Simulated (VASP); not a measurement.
# TaWSeS3 (an interface model) in VASP: single point with PBEsol+D3(BJ)

Aim: the single point of TaWSeS3 (an interface model) with PBEsol+D3(BJ).

Everything below comes from runs of VASP 6.6.1. Logs are shortened: lines on timing, memory, paths and dates and some standing lists are left out, and cuts for length are marked.

**1. The cell of the first run**

The cell holds layers of an interface, 6 atoms: a = 3.228 Å, b = 3.228 Å, c = 24.520 Å, α = 90.00°, β = 90.00°, γ = 120.00°.

**2. Single point, PBEsol+D3(BJ)**

INCAR

```
ALGO     = Normal         # electronic algorithm
DIPOL    = 0.5 0.5 0.499
EDIFF    = 1E-6           # SCF threshold, eV
ENCUT    = 400            # plane-wave cutoff, eV
GGA      = PS             # functional
GGA_COMPAT= False        
IDIPOL   = 3            
ISIF     = 2              # what is computed and relaxed
ISMEAR   = 0              # smearing method
IVDW     = 12             # dispersion correction
LASPH    = True           # aspherical terms in the spheres
LCHARG   = False          # write CHGCAR
LDIPOL   = True         
LREAL    = False          # projectors in reciprocal space
LWAVE    = False          # write WAVECAR
NBANDS   = 34             # bands
NELM     = 120            # most SCF steps
NELMDL   = -8           
PREC     = Accurate       # precision mode
SIGMA    = 0.04           # smearing width, eV
```

KPOINTS

```
k-points
0
Gamma
  12 12 1
```

POSCAR

```
TaWSeS3
1.0
    3.2277828047      0.0000000000      0.0000000000
   -1.6138914023      2.7953419068      0.0000000000
    0.0000000000      0.0000000000     24.5200000000
S Ta W Se
3 1 1 1
Direct
    0.6666666667      0.3333333333      0.3160428051
    0.6666666667      0.3333333333      0.4446196607
    0.3333333333      0.6666666667      0.5528723561
    0.3333333333      0.6666666667      0.3804580309
    0.0000000000      0.0000000000      0.6145373711
    0.3333333333      0.6666666667      0.6837209996
```

Potentials or basis: VASP PAW PBE potentials, release 64 (S, Ta_pv, W_sv, Se).

Command:

```sh
> cat potpaw_PBE.64/S/POTCAR potpaw_PBE.64/Ta_pv/POTCAR potpaw_PBE.64/W_sv/POTCAR potpaw_PBE.64/Se/POTCAR > POTCAR
> mpirun -np 1 vasp_std > vasp.out
```

OUTCAR:

```text
EDIFF = 1E-6
   ENCUT = 400
   GGA = PS
   ISIF = 2
   ISMEAR = 0
   IVDW = 12
   LASPH = True
   LREAL = False
   NELM = 120
   NELMDL = -8
   PREC = Accurate
 IVDW          = 12

 ion  position               nearest neighbor table
   1  0.667  0.333  0.316-   4 2.44   4 2.44   4 2.44
   2  0.667  0.333  0.445-   4 2.44   4 2.44   4 2.44
   3  0.333  0.667  0.553-   5 2.40   5 2.40   5 2.40
   4  0.333  0.667  0.380-   2 2.44   2 2.44   2 2.44   1 2.44   1 2.44   1 2.44
   5  0.000  0.000  0.615-   3 2.40   3 2.40   3 2.40   6 2.52   6 2.52   6 2.52
   6  0.333  0.667  0.684-   5 2.52   5 2.52   5 2.52

  LATTYP: Found a hexagonal cell.
 ALAT       =     3.2277828047
 C/A-ratio  =     7.5965458284

  Lattice vectors:

 A1 = (   3.2277828047,   0.0000000000,   0.0000000000)
 A2 = (  -1.6138914023,   2.7953419068,   0.0000000000)
 A3 = (   0.0000000000,   0.0000000000,  24.5200000000)

Analysis of symmetry for initial positions (statically):
=====================================================================
 Subroutine PRICEL returns:
 Original cell was already a primitive cell.

 Routine SETGRP: Setting up the symmetry group for a
 hexagonal supercell.

 Subroutine GETGRP returns: Found  6 space group operations
 (whereof  6 operations were pure point group operations)
 out of a pool of 24 trial point group operations.

The static configuration has the point symmetry C_3v.

Analysis of symmetry for dynamics (positions and initial velocities):
=====================================================================
 Subroutine PRICEL returns:
 Original cell was already a primitive cell.

 Routine SETGRP: Setting up the symmetry group for a
 hexagonal supercell.

 Subroutine GETGRP returns: Found  6 space group operations
 (whereof  6 operations were pure point group operations)
 out of a pool of 24 trial point group operations.

The dynamic configuration has the point symmetry C_3v.

 Subroutine INISYM returns: Found  6 space group operations
 (whereof  6 operations are pure point group operations),
 and found     1 'primitive' translations

----------------------------------------------------------------------------------------

                                     Primitive cell

  volume of cell :     221.2380

  direct lattice vectors                    reciprocal lattice vectors
     3.227782805  0.000000000  0.000000000     0.309810189  0.178868996  0.000000000
    -1.613891402  2.795341907  0.000000000     0.000000000  0.357737992  0.000000000
     0.000000000  0.000000000 24.520000000     0.000000000  0.000000000  0.040783034

  length of vectors
     3.227782805  3.227782805 24.520000000     0.357737992  0.357737992  0.040783034

  position of ions in fractional coordinates (direct lattice)
     0.666666667  0.333333333  0.316042805
     0.666666667  0.333333333  0.444619661
     0.333333333  0.666666667  0.552872356
     0.333333333  0.666666667  0.380458031
     0.000000000  0.000000000  0.614537371
     0.333333333  0.666666667  0.683721000

  ion indices of the primitive-cell ions
   primitive index   ion index
                 1           1
                 2           2
                 3           3
                 4           4
                 5           5
                 6           6

----------------------------------------------------------------------------------------

 KPOINTS: k-points

Automatic generation of k-mesh.
 Grid dimensions read from file:
 generate k-points for:   12   12    1

 Generating k-lattice:

  Cartesian coordinates                     Fractional coordinates (reciprocal lattice)
     0.025817516  0.014905750  0.000000000     0.083333333 -0.000000000  0.000000000
     0.000000000  0.029811499  0.000000000     0.000000000  0.083333333  0.000000000
     0.000000000  0.000000000  0.040783034     0.000000000  0.000000000  1.000000000

  Length of vectors
     0.029811499  0.029811499  0.040783034

  Shift w.r.t. Gamma in fractional coordinates (k-lattice)
     0.000000000  0.000000000  0.000000000

 Subroutine IBZKPT returns following result:
 ===========================================

 Found     19 irreducible k-points:

 Following reciprocal coordinates:
            Coordinates               Weight
  0.000000  0.000000  0.000000      1.000000
  0.083333  0.000000  0.000000      6.000000
  0.166667  0.000000  0.000000      6.000000
  0.250000 -0.000000  0.000000      6.000000
  0.333333 -0.000000  0.000000      6.000000
  0.416667  0.000000  0.000000      6.000000
[... 11 lines left out ...]
  0.333333  0.250000  0.000000     12.000000
  0.333333  0.333333  0.000000      2.000000
   k-points           NKPTS =     19   k-points in BZ     NKDIM =     19   number of bands    NBANDS=     34
   number of dos      NEDOS =    301   number of ions     NIONS =      6
   total plane-waves  NPLWV =  92160
   dimension x,y,z NGX =    24 NGY =   24 NGZ =  160
   dimension x,y,z NGXF=    48 NGYF=   48 NGZF=  320
   ions per type =               3   1   1   1
   NGX,Y,Z   is equivalent  to a cutoff of  12.36, 12.36, 10.85 a.u.
   NGXF,Y,Z  is equivalent  to a cutoff of  24.72, 24.72, 21.70 a.u.
 SYSTEM =  unknown system
   PREC   = accura    normal or accurate (medium, high low for compatibility)
   ISTART =      0    job   : 0-new  1-cont  2-samecut
   ICHARG =      2    charge: 1-file 2-atom 10-const
   ISPIN  =      1    spin polarized calculation?
   LNONCOLLINEAR =      F non collinear calculations
   LSORBIT =      F    spin-orbit coupling
   LASPH  =      T    aspherical Exc in radial PAW
   ENCUT  =  400.0 eV  29.40 Ry    5.42 a.u.   5.26  5.26 39.99*2*pi/ulx,y,z
   NELM   =    120;   NELMIN=  2; NELMDL= -8     # of ELM steps
   EDIFF  = 0.1E-05   stopping-criterion for ELM
   LREAL  =      F    real-space projection
   EDIFFG = 0.1E-04   stopping-criterion for IOM
   NSW    =      0    number of steps for IOM
   IBRION =     -1    ionic relax: 0-MD 1-quasi-New 2-CG
   NFREE  =      0    steps in history (QN), initial steepest desc. (CG)
   ISIF   =      2    stress and relaxation
   ISYM   =      2    0-nonsym 1-usesym 2-fastsym
   POTIM  = 0.5000    time-step for ionic-motion
   TEBEG  =    0.0;   TEEND  =   0.0 temperature during run
   PSTRESS=    0.0 pullay stress
   NELECT =      49.0000    total number of electrons
   NUPDOWN=      -1.0000    fix difference up-down
   EMIN   =  10.00;   EMAX   =-10.00  energy-range for DOS
   EFERMI =   0.00;   METHOD = LEGACY
   ISMEAR =     0;   SIGMA  =   0.04  broadening in eV -4-tet -1-fermi 0-gaus
   EFERMI_NEDOS =   21; number of points for ismear=-14 and -15
   IALGO  =     38    algorithm
   IMIX   =      4    mixing-type and parameters
     AMIX     =   0.40;   BMIX     =  1.00
     AMIX_MAG =   1.60;   BMIX_MAG =  1.00
  volume/ion in A,a.u.               =      36.87       248.83
  Fermi-wavevector in a.u.,A,eV,Ry     =   0.990498  1.871770 13.348491  0.981086
  Thomas-Fermi vector in A             =   2.122173
   LORBIT       =      0    0 simple, 1 ext, 2 COOP (PROOUT), +10 PAW based schemes
   GGA     = PS    functional components
   LHFCALC =     F    Hartree Fock is set to
   AEXX    =    0.0000 exact exchange contribution
   IVDW    =    12    specifies the selected vdW correction
   LEPSILON=     F    determine dielectric tensor
   LRPA    =     F    only Hartree local field effects (RPA)
 non-spin polarized calculation
 Gauss-broadening in eV      SIGMA  =   0.04
  energy-cutoff  :      400.00
  volume of cell :      221.24
 maximum number of plane-waves:      4042
 NGX is ok and might be reduce to    24
   NGX = 11   NGY = 11   NGZ = 79

 dipolmoment           0.000000      0.000000      0.105823 electrons x Angstroem

 number of electron      49.0000012 magnetization

 dipolmoment           0.000000      0.000000     -0.052828 electrons x Angstroem

 Free energy of the ion-electron system (eV)
  ---------------------------------------------------
  ext. energy  EPLUGINS =         0.00000000
  ---------------------------------------------------
  free energy    TOTEN  =       -48.76897657 eV

  energy without entropy =      -48.76741035  energy(sigma->0) =      -48.76819346

 E-fermi :   0.2034     XC(G=0):  -5.8843

 val. band max:        0.1805405179   @ k =   0.0833   0.0000   0.0000
 cond. band min:       0.2318829800   @ k =   0.0000   0.0000   0.0000
 fundamental gap:      0.0513424621
 Fermi energy:         0.2034042963

 k-point     1 :       0.0000    0.0000    0.0000
  band No.  band energies     occupation
      1     -73.9198      2.00000
      2     -38.1904      2.00000
      3     -38.0280      2.00000
      4     -38.0280      2.00000
      5     -33.9701      2.00000
      6     -33.7847      2.00000
[... 26 lines left out ...]
     33       3.8622      0.00000
     34       4.5796      0.00000

 k-point     2 :       0.0833    0.0000    0.0000
  band No.  band energies     occupation
      1     -73.9188      2.00000
      2     -38.1867      2.00000
      3     -38.0479      2.00000
      4     -38.0326      2.00000
      5     -33.9645      2.00000
      6     -33.8141      2.00000
[... 26 lines left out ...]
     33       4.0557      0.00000
     34       4.8208      0.00000

 k-point     3 :       0.1667    0.0000    0.0000
  band No.  band energies     occupation
      1     -73.9163      2.00000
      2     -38.1766      2.00000
      3     -38.1020      2.00000
      4     -38.0453      2.00000
      5     -33.9490      2.00000
      6     -33.8938      2.00000
[... 26 lines left out ...]
     33       4.5947      0.00000
     34       5.2652      0.00000

 k-point     4 :       0.2500   -0.0000    0.0000
  band No.  band energies     occupation
      1     -73.9128      2.00000
      2     -38.1752      2.00000
      3     -38.1627      2.00000
      4     -38.0625      2.00000
      5     -34.0006      2.00000
      6     -33.9279      2.00000
[... 26 lines left out ...]
     33       5.1628      0.00000
     34       5.8681      0.00000

 k-point     5 :       0.3333   -0.0000    0.0000
  band No.  band energies     occupation
      1     -73.9094      2.00000
      2     -38.2473      2.00000
      3     -38.1489      2.00000
      4     -38.0796      2.00000
      5     -34.1053      2.00000
      6     -33.9066      2.00000
[... 436 lines left out ...]
 k-point    17 :       0.2500    0.2500    0.0000
  band No.  band energies     occupation
      1     -73.9059      2.00000
      2     -38.2651      2.00000
      3     -38.1517      2.00000
      4     -38.1351      2.00000
      5     -34.1305      2.00000
      6     -33.9639      2.00000
[... 26 lines left out ...]
     33       6.2958      0.00000
     34       6.6724      0.00000

 k-point    18 :       0.3333    0.2500    0.0000
  band No.  band energies     occupation
      1     -73.9047      2.00000
      2     -38.2687      2.00000
      3     -38.1808      2.00000
      4     -38.1300      2.00000
      5     -34.1355      2.00000
      6     -34.0062      2.00000
[... 26 lines left out ...]
     33       6.2106      0.00000
     34       6.5455      0.00000

 k-point    19 :       0.3333    0.3333    0.0000
  band No.  band energies     occupation
      1     -73.9042      2.00000
      2     -38.2463      2.00000
      3     -38.2154      2.00000
      4     -38.1281      2.00000
      5     -34.1035      2.00000
      6     -34.0561      2.00000
[... 26 lines left out ...]
     33       6.2674      0.00000
     34       6.6299      0.00000

------------------------ aborting loop because EDIFF is reached ----------------------------------------

 vacuum level on the upper side and lower side of the slab       (xc-potential included)        -0.783         0.274

 Edisp (eV)   -2.01839

 E8    (eV) :    -1.3544

  FORCE on cell =-STRESS in cart. coord.  units (eV):
  Direction    XX          YY          ZZ          XY          YZ          ZX
  --------------------------------------------------------------------------------------
  -------------------------------------------------------------------------------------
  Total      -0.11866    -0.11866     0.17659    -0.00000     0.00000     0.00000
  in kB      -0.85932    -0.85932     1.27882    -0.00000     0.00000     0.00000
  external pressure =       -0.15 kB  Pullay stress =        0.00 kB

 VOLUME and BASIS-vectors are now :
 -----------------------------------------------------------------------------
  energy-cutoff  :      400.00
  volume of cell :      221.24
      direct lattice vectors                 reciprocal lattice vectors
     3.227782805  0.000000000  0.000000000     0.309810189  0.178868996  0.000000000
    -1.613891402  2.795341907  0.000000000     0.000000000  0.357737992  0.000000000
     0.000000000  0.000000000 24.520000000     0.000000000  0.000000000  0.040783034

 POSITION                                       TOTAL-FORCE (eV/Angst)
 -----------------------------------------------------------------------------------
      1.61389      0.93178      7.74937         0.000000     -0.000000     -0.026355
      1.61389      0.93178     10.90207         0.000000      0.000000      0.019527
     -0.00000      1.86356     13.55643        -0.000000      0.000000     -0.021093
     -0.00000      1.86356      9.32883        -0.000000     -0.000000     -0.000113
      0.00000      0.00000     15.06846        -0.000000      0.000000     -0.032973
     -0.00000      1.86356     16.76484         0.000000     -0.000000      0.061007
 -----------------------------------------------------------------------------------
    total drift:                                0.000000      0.000000      0.000128

  FREE ENERGIE OF THE ION-ELECTRON SYSTEM (eV)
  ---------------------------------------------------
  free  energy   TOTEN  =       -50.7873663646 eV

  energy  without entropy=      -50.7858001492  energy(sigma->0) =      -50.78658326

 vacuum level on the upper side and lower side of the slab         4.911         6.001
```

It took 4.9 min on 1 thread of Intel Xeon 8481C, shared host; peak memory 0.37 GiB.

Results:

```yaml
Free_energy: -50.7874 eV
Largest_force: 0.061 eV/Å
Band_gap_on_the_k_mesh: zero (an odd number of electrons rules out a gap without spin polarisation)
Dispersion_energy_per_atom: -0.336 eV
```

Forces on the atoms (eV/Å):
```
S    0.000  0.000 -0.026
S    0.000  0.000  0.020
S    0.000  0.000 -0.021
Ta   0.000  0.000  0.000
W    0.000  0.000 -0.033
Se   0.000  0.000  0.061
```

Levels at points of the mesh, in eV from the Fermi level:
| k point | band 20 | band 21 | band 22 | band 23 | band 24 | band 25 | band 26 | band 27 | band 28 | band 29 |
| --- | --- | --- | --- | --- | --- | --- | --- | --- | --- | --- |
| (0.00, 0.00, 0.00) | -1.53 | -1.48 | -0.99 | -0.99 | 0.03 | 1.29 | 2.74 | 2.74 | 3.06 | 3.06 |
| (0.50, 0.00, 0.00) | -2.31 | -1.71 | -1.27 | -1.08 | -0.92 | -0.30 | 2.48 | 2.84 | 3.60 | 4.20 |

Caveat: the PAW data sets were made with another functional, which shifts forces and pressure a little; spin-orbit coupling is left out, which moves the levels of the heavy elements; an odd number of electrons without spin polarisation forces a metal; a magnetic or distorted state may lie lower.

The gap in the log of VASP goes by the Fermi energy; the results here count the filled bands.